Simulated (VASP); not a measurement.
# InAs in VASP: a series of runs

InAs is run at these levels: PBE; tasks: single point.

All numbers are computed with VASP 6.6.1; they aren't measurements. Logs are shortened: lines on timing, memory, paths and dates and some standing lists are left out, and cuts for length are marked.

## Step 1: The cell of the first run

The cell holds a slab with vacuum, 6 atoms: a = 4.375 Å, b = 6.187 Å, c = 20.375 Å, α = 90.00°, β = 90.00°, γ = 90.00°.

## Step 2: Single point, PBE

Input file INCAR:

```
PREC = Accurate ; ENCUT = 520
EDIFF = 1E-7 ; ISMEAR = -1
SIGMA = 0.02 ; LREAL = False
LASPH = True ; NELM = 80
ALGO = Normal ; ISIF = 2
LWAVE = False ; LCHARG = True
LDIPOL = True ; IDIPOL = 3
DIPOL = 0.5 0.5 0.500 ; GGA = PE
LELF = True ; LVHAR = True
LVACPOTAV = True ; NBANDS = 36
```

Input file KPOINTS:

```
regular mesh
0
Gamma
  6 4 1
```

Input file POSCAR:

```
InAs
1.0
    4.3748353786      0.0000000000      0.0000000000
    0.0000000000      6.1869515256      0.0000000000
    0.0000000000      0.0000000000     20.3748000000
In As
3 3
Direct
    0.2500000000      0.0890378777      0.4118285169
    0.7500000000      0.6713863124      0.4999959551
    0.2500000000      0.0890345634      0.5881757522
    0.7500000000      0.8696199484      0.3804418718
    0.2500000000      0.4113088094      0.5000038223
    0.7500000000      0.8696124887      0.6195540817
```

Potentials or basis: VASP PAW PBE potentials, release 64 (In_d, As).

Command:

```console
> cat potpaw_PBE.64/In_d/POTCAR potpaw_PBE.64/As/POTCAR > POTCAR
> mpirun -np 1 vasp_std > vasp.out
```

OUTCAR:

```text
PREC = Accurate
   ENCUT = 520
   EDIFF = 1E-7
   ISMEAR = -1
   LREAL = False
   LASPH = True
   NELM = 80
   ISIF = 2
   GGA = PE

 ion  position               nearest neighbor table
   1  0.250  0.089  0.412-   4 2.65   4 2.65   5 2.68   3 3.59   2 3.83   2 3.83
   2  0.750  0.671  0.500-   5 2.72   5 2.72   4 2.73   6 2.73   1 3.83   1 3.83   3 3.83   3 3.83

   3  0.250  0.089  0.588-   6 2.65   6 2.65   5 2.68   1 3.59   2 3.83   2 3.83
   4  0.750  0.870  0.380-   1 2.65   1 2.65   2 2.73
   5  0.250  0.411  0.500-   3 2.68   1 2.68   2 2.72   2 2.72
   6  0.750  0.870  0.620-   3 2.65   3 2.65   2 2.73

  LATTYP: Found a simple orthorhombic cell.
 ALAT       =     4.3748353786
 B/A-ratio  =     1.4142135624
 C/A-ratio  =     4.6572723855

  Lattice vectors:

 A1 = (   4.3748353786,   0.0000000000,   0.0000000000)
 A2 = (   0.0000000000,   6.1869515256,   0.0000000000)
 A3 = (   0.0000000000,   0.0000000000,  20.3748000000)

Analysis of symmetry for initial positions (statically):
=====================================================================
 Subroutine PRICEL returns:
 Original cell was already a primitive cell.

 Routine SETGRP: Setting up the symmetry group for a
 simple orthorhombic supercell.

 Subroutine GETGRP returns: Found  2 space group operations
 (whereof  1 operations were pure point group operations)
 out of a pool of  8 trial point group operations.

The static configuration has the point symmetry C_1 .
 The point group associated with its full space group is C_1h.

Analysis of symmetry for dynamics (positions and initial velocities):
=====================================================================
 Subroutine PRICEL returns:
 Original cell was already a primitive cell.

 Routine SETGRP: Setting up the symmetry group for a
 simple orthorhombic supercell.

 Subroutine GETGRP returns: Found  2 space group operations
 (whereof  1 operations were pure point group operations)
 out of a pool of  8 trial point group operations.

The dynamic configuration has the point symmetry C_1 .
 The point group associated with its full space group is C_1h.

 Subroutine INISYM returns: Found  2 space group operations
 (whereof  1 operations are pure point group operations),
 and found     1 'primitive' translations

----------------------------------------------------------------------------------------

                                     Primitive cell

[... 86 lines left out ...]
   LREAL  =      F    real-space projection
   EDIFFG = 0.1E-05   stopping-criterion for IOM
   NSW    =      0    number of steps for IOM
   IBRION =     -1    ionic relax: 0-MD 1-quasi-New 2-CG
   NFREE  =      0    steps in history (QN), initial steepest desc. (CG)
   ISIF   =      2    stress and relaxation
   ISYM   =      2    0-nonsym 1-usesym 2-fastsym
   POTIM  = 0.5000    time-step for ionic-motion
   TEBEG  =    0.0;   TEEND  =   0.0 temperature during run
   PSTRESS=    0.0 pullay stress
   NELECT =      54.0000    total number of electrons
   NUPDOWN=      -1.0000    fix difference up-down
   EMIN   =  10.00;   EMAX   =-10.00  energy-range for DOS
   EFERMI =   0.00;   METHOD = LEGACY
   ISMEAR =    -1;   SIGMA  =   0.02  broadening in eV -4-tet -1-fermi 0-gaus
   EFERMI_NEDOS =   21; number of points for ismear=-14 and -15
   IALGO  =     38    algorithm
   IMIX   =      4    mixing-type and parameters
     AMIX     =   0.40;   BMIX     =  1.00
     AMIX_MAG =   1.60;   BMIX_MAG =  1.00
  volume/ion in A,a.u.               =      91.91       620.26
  Fermi-wavevector in a.u.,A,eV,Ry     =   0.754563  1.425917  7.746685  0.569365
  Thomas-Fermi vector in A             =   1.852259
   LORBIT       =      0    0 simple, 1 ext, 2 COOP (PROOUT), +10 PAW based schemes
   GGA     = PE    functional components
[... 5 lines left out ...]
 non-spin polarized calculation
  energy-cutoff  :      520.00
  volume of cell :      551.48
 maximum number of plane-waves:     14890
 NGX is ok and might be reduce to    36
   NGX = 17   NGY = 23   NGZ = 75

 dipolmoment           0.000000      0.000000      0.000001 electrons x Angstroem

 number of electron      54.0000001 magnetization

 dipolmoment           0.000000      0.000000     -0.000000 electrons x Angstroem

 Free energy of the ion-electron system (eV)
  ---------------------------------------------------
  ext. energy  EPLUGINS =         0.00000000
  ---------------------------------------------------
  free energy    TOTEN  =       -21.52367672 eV

  energy without entropy =      -21.52367666  energy(sigma->0) =      -21.52367669

 E-fermi :  -1.8358     XC(G=0):  -3.4891

 val. band max:       -2.1098682514   @ k =   0.0000   0.0000   0.0000
 cond. band min:      -1.5616709255   @ k =   0.5000   0.0000   0.0000
 fundamental gap:      0.5481973259
 Fermi energy:        -1.8357805706

 k-point     1 :       0.0000    0.0000    0.0000
  band No.  band energies     occupation
      1     -16.5409      2.00000
      2     -16.4880      2.00000
      3     -16.4762      2.00000
      4     -16.3785      2.00000
      5     -16.3772      2.00000
      6     -16.3583      2.00000
[... 457 lines left out ...]
     35       3.0098      0.00000
     36       3.6932      0.00000

------------------------ aborting loop because EDIFF is reached ----------------------------------------

  FORCE on cell =-STRESS in cart. coord.  units (eV):
  Direction    XX          YY          ZZ          XY          YZ          ZX
  --------------------------------------------------------------------------------------
  -------------------------------------------------------------------------------------
  Total       -2.0074706     -1.5606061      0.0187900      0.0000000     -0.0003984      0.0000000
  in kB       -5.8321406     -4.5339017      0.0545889      0.0000000     -0.0011575      0.0000000
  external PRESSURE =      -3.4371511 kB  Pullay stress =       0.0000000 kB

 VOLUME and BASIS-vectors are now :
 -----------------------------------------------------------------------------
  energy-cutoff  :      520.00
  volume of cell :      551.48
      direct lattice vectors                 reciprocal lattice vectors
     4.374835379  0.000000000  0.000000000     0.228580030  0.000000000  0.000000000
     0.000000000  6.186951526  0.000000000     0.000000000  0.161630489  0.000000000
     0.000000000  0.000000000 20.374800000     0.000000000  0.000000000  0.049080236

 POSITION                                       TOTAL-FORCE (eV/Angst)
 -----------------------------------------------------------------------------------
      1.09371      0.55087      8.39092         0.000000      0.000710      0.000590
      3.28113      4.15383     10.18732         0.000000      0.003870      0.000194
      1.09371      0.55085     11.98396         0.000000      0.000686     -0.000615
      3.28113      5.38030      7.75143         0.000000     -0.003718     -0.011274
      1.09371      2.54475     10.18748         0.000000      0.002306     -0.000178
      3.28113      5.38025     12.62329         0.000000     -0.003854      0.011283
 -----------------------------------------------------------------------------------
    total drift:                                0.000000      0.000343      0.000012

  FREE ENERGIE OF THE ION-ELECTRON SYSTEM (eV)
  ---------------------------------------------------
  free  energy   TOTEN  =       -21.5236767169 eV

  energy  without entropy=      -21.5236766621  energy(sigma->0) =      -21.52367669

 vacuum level on the upper side and lower side of the slab         2.800         2.800
```

OSZICAR:

```text
N       E                     dE             d eps       ncg     rms          rms(c)
DAV:   1     0.418056147110E+03    0.41806E+03   -0.21271E+04   936   0.120E+03
DAV:   2     0.210662304023E+02   -0.39699E+03   -0.39044E+03  1008   0.300E+02
DAV:   3    -0.207945921265E+02   -0.41861E+02   -0.41521E+02  1076   0.130E+02
DAV:   4    -0.225574563184E+02   -0.17629E+01   -0.17592E+01   992   0.307E+01
[... 16 lines left out ...]
DAV:  21    -0.215236737429E+02   -0.73618E-05   -0.26417E-07   816   0.149E-03    0.284E-04
DAV:  22    -0.215236759320E+02   -0.21891E-05   -0.59117E-08   724   0.843E-04    0.137E-04
DAV:  23    -0.215236765192E+02   -0.58730E-06   -0.10075E-08   700   0.580E-04    0.519E-05
DAV:  24    -0.215236766750E+02   -0.15572E-06   -0.28725E-09   696   0.400E-04    0.433E-05
DAV:  25    -0.215236767169E+02   -0.41913E-07   -0.12292E-09   656   0.275E-04
   1 F= -.21523677E+02 E0= -.21523677E+02  d E =-.547506E-07
```

It took 15 min on 1 thread of Intel Xeon 8259CL, shared host; peak memory 0.67 GiB.

Results:

```yaml
Free_energy: -21.5237 eV
Largest_force: 0.012 eV/Å
Band_gap_on_the_k_mesh: 0.55 eV (least direct gap 0.83 eV)
```

Forces on the atoms (eV/Å):
```
In   0.000  0.001  0.001
In   0.000  0.004  0.000
In   0.000  0.001 -0.001
As   0.000 -0.004 -0.011
As   0.000  0.002  0.000
As   0.000 -0.004  0.011
```

Caveat: spin-orbit coupling is left out, which moves the levels of the heavy elements.

## Step 3: Single point, PBE

Input file INCAR:

```
PREC = Accurate
ENCUT = 520
EDIFF = 1E-6
ISMEAR = -1
SIGMA = 0.02
LREAL = False
LASPH = True
NELM = 60
ALGO = Normal
ISIF = 2
LWAVE = False
LCHARG = False
GGA = PE
NBANDS = 36
```

KPOINTS is that of step 2.

POSCAR is that of step 2.

Potentials or basis: VASP PAW PBE potentials, release 64 (In_d, As).

Command:

```console
> cat potpaw_PBE.64/In_d/POTCAR potpaw_PBE.64/As/POTCAR > POTCAR
> mpirun -np 1 vasp_std > vasp.out
```

Wall time 13 min (1 thread of Intel Xeon 8259CL, shared host); peak memory 0.67 GiB.

Results (log left out):

- Free energy: -21.5237 eV
- Largest force: 0.012 eV/Å
- Band gap on the k mesh: 0.55 eV (least direct gap 0.83 eV)

Forces on the atoms (eV/Å):
```
In   0.000  0.001  0.001
In   0.000  0.004  0.000
In   0.000  0.001 -0.001
As   0.000 -0.004 -0.011
As   0.000  0.002  0.000
As   0.000 -0.004  0.011
```

Levels at points of the mesh, in eV from the valence-band top:
```
           k point  band 23  band 24  band 25  band 26  band 27  band 28  band 29  band 30  band 31  band 32
(0.00, 0.00, 0.00)    -1.61    -0.93    -0.71    -0.61     0.00     0.83     1.76     2.07     2.54     3.53
(0.50, 0.00, 0.00)    -1.51    -1.48    -1.22    -1.22    -0.58     0.55     1.91     2.28     2.71     3.37
(0.00, 0.50, 0.00)    -0.98    -0.84    -0.77    -0.68    -0.39     0.96     1.44     1.97     2.87     3.39
(0.50, 0.50, 0.00)    -2.01    -2.01    -1.50    -0.53    -0.51     0.75     2.45     2.72     2.76     3.36
```

Caveat: spin-orbit coupling is left out, which moves the levels of the heavy elements.
